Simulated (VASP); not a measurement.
Here is a VASP 6.6.1 calculation.

The input INCAR:

```
SYSTEM = Li
ALGO = Normal ; EDIFF = 1E-6
EDIFFG = -0.005 ; ENCUT = 600
GGA = PE ; IBRION = 2
ISIF = 4 ; ISMEAR = -1
LASPH = .True. ; LCHARG = .False.
LREAL = .False. ; LWAVE = .False.
NELM = 100 ; NSW = 50
PREC = Accurate ; SIGMA = 0.08
```

Contents of KPOINTS:

```
k-points
0
Gamma
  8 8 11
  0 0 0
```

Contents of POSCAR:

```
Li
1.0
    3.7734253432      0.0000000000      0.0000000000
   -1.8867126716      3.2678822065      0.0000000000
    0.0000000000      0.0000000000      2.2200484418
Li
3
Direct
    0.0000000000      0.0000000000      0.0000000000
    0.3333333333      0.6666666667      0.5000000000
    0.6666666667      0.3333333333      0.5000000000
```

Potentials or basis: VASP PAW PBE potentials, release 64 (Li_sv).

The run is started by

```bash
$ cat potpaw_PBE.64/Li_sv/POTCAR > POTCAR
$ mpirun -np 1 vasp_std > vasp.out
```

Task: Estimate the band gap on the k mesh.

Result: Zero (an odd number of electrons rules out a gap without spin polarisation).

Step by step:
```
step  energy change (eV)  largest force (eV/Å)  pressure (GPa)  volume (Å³)
   1              0.0000                0.0000           41.35        27.38
   2             -0.0049                0.0000           41.26        27.38
   3             -0.0128                0.0000           41.05        27.38
   4             -0.0024                0.0000           40.52        27.38
   5             -0.0138                0.0000           40.96        27.38
   6             -0.0139                0.0000           40.93        27.38
```

Caveat: the cutoff is under 1.25 times the usual one of these potentials, so pressure, stress and relaxed cells hold a basis-set (Pulay) error.

Run time: the PBE cell relaxation behind this (3 atoms in its input) took 22 s of wall time on one MPI rank of Intel Xeon 6975P-C (Granite Rapids). The host was shared with other jobs, which can slow a run.
